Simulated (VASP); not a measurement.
Here is a VASP 6.6.1 calculation.

Contents of INCAR:

```
PREC = Accurate
ENCUT = 500
EDIFF = 1E-6
ISMEAR = 0
SIGMA = 0.1
LREAL = F
LASPH = T
NELM = 120
ALGO = Normal
ISIF = 2
LWAVE = F
LCHARG = T
GGA = PE
LELF = T
LVHAR = T
NBANDS = 24
GGA_COMPAT = F
```

The input KPOINTS:

```
regular mesh
0
Gamma
  12 12 12
```

Contents of POSCAR:

```
Zr2Sc
1.0
    0.0000000000      3.4238226417      3.4238226417
    3.4238226417      0.0000000000      3.4238226417
    3.4238226417      3.4238226417      0.0000000000
Zr Sc
2 1
Direct
    0.2500000000      0.2500000000      0.2500000000
    0.7500000000      0.7500000000      0.7500000000
    0.0000000000      0.0000000000      0.0000000000
```

Potentials or basis: VASP PAW PBE potentials, release 64 (Zr_sv, Sc_sv).

The run is started by

```sh
$ cat potpaw_PBE.64/Zr_sv/POTCAR potpaw_PBE.64/Sc_sv/POTCAR > POTCAR
$ mpirun -np 1 vasp_std > vasp.out
```

Q: Predict the pressure.

A: 0.0 GPa.

Q: Estimate the band gap on the k mesh.

A: Zero (an odd number of electrons rules out a gap without spin polarisation).

Run time: the PBE single point behind this (3 atoms in its input) took 94 s of wall time on one MPI rank of Intel Xeon 8481C. The host was shared with other jobs, which can slow a run.
